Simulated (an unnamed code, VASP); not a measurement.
# Cl: VASP beside the unnamed code

File INCAR:

```
ALGO     = Normal         # electronic algorithm
EDIFF    = 1E-6           # SCF threshold, eV
ENCUT    = 500            # plane-wave cutoff, eV
GGA_COMPAT= F            
ISIF     = 2              # what is computed and relaxed
ISMEAR   = -1             # smearing method
LASPH    = T              # aspherical terms in the spheres
LCHARG   = T              # write CHGCAR
LELF     = T              # ELF
LREAL    = F              # projectors in reciprocal space
LVHAR    = T            
LWAVE    = F              # write WAVECAR
NBANDS   = 10             # bands
NELM     = 120            # most SCF steps
PREC     = Accurate       # precision mode
SIGMA    = 0.1            # smearing width, eV
```

KPOINTS

```
k-points
0
Gamma
  16 16 16
```

POSCAR

```
Cl
1.0
    0.0000000000      1.9449998788      1.9449998788
    1.9449998788      0.0000000000      1.9449998788
    1.9449998788      1.9449998788      0.0000000000
Cl
1
Direct
    0.0000000000      0.0000000000      0.0000000000
```

Input for the unnamed code:

```yaml
crystal:
  lattice:
    - [0.0, 1.9449998788, 1.9449998788]
    - [1.9449998788, 0.0, 1.9449998788]
    - [1.9449998788, 1.9449998788, 0.0]
  atoms:
    - { symbol: Cl, position: [0.0, 0.0, 0.0] }
kpoints:
  mp_grid: { grid: [16, 16, 16] }
scf:
  occupations: { method: fermi_dirac, width: 0.1 }
hamiltonian:
  xc: lda
  pseudopotentials: { kind: paw }
output:
  forces: true
  stress: true
  eigenvalues: true
```

Change from the starting cell: volume scaled by 0.809, to set the pressure.

Alike in both runs: task single point; functional LDA; k mesh 16 × 16 × 16; occupations fermi-dirac, width 0.1 eV; no spin polarisation.

|  | VASP | unnamed code |
| --- | --- | --- |
| version | VASP 6.6.1 | unnamed code |
| potentials or method | VASP PAW LDA potentials, release 64 (Cl) | PAW with the unnamed code's default frozen-core files, scalar-relativistic |
| plane-wave cutoff (eV) | 500 | 420 |
| valence electrons in the cell | 7 | 7 |

|  | VASP | unnamed code | unnamed code less VASP |
| --- | --- | --- | --- |
| pressure (GPa) | 19.0 | 19.0 | +0.09 |

LDA's correlation is that of Perdew and Zunger in VASP and of Perdew and Wang (1992) in the unnamed code.

Time and hardware:

|  | VASP | unnamed code |
| --- | --- | --- |
| wall time | not given | 0.99 s |
| run on | 1 core | 1 thread |
| processor | Intel Xeon 8259CL | Arm Neoverse V2 |
| launch command | `mpirun -np 1 vasp_std > vasp.out` | `dft run input.yaml --threads 1 --pin off --max-ram 3584MiB --backend cpu --events-out ev --progress --plain --runs-dir out` |

Each run was timed once on a shared host, so it is rough. A time includes anything else that the run computed. The unnamed code was a development build.
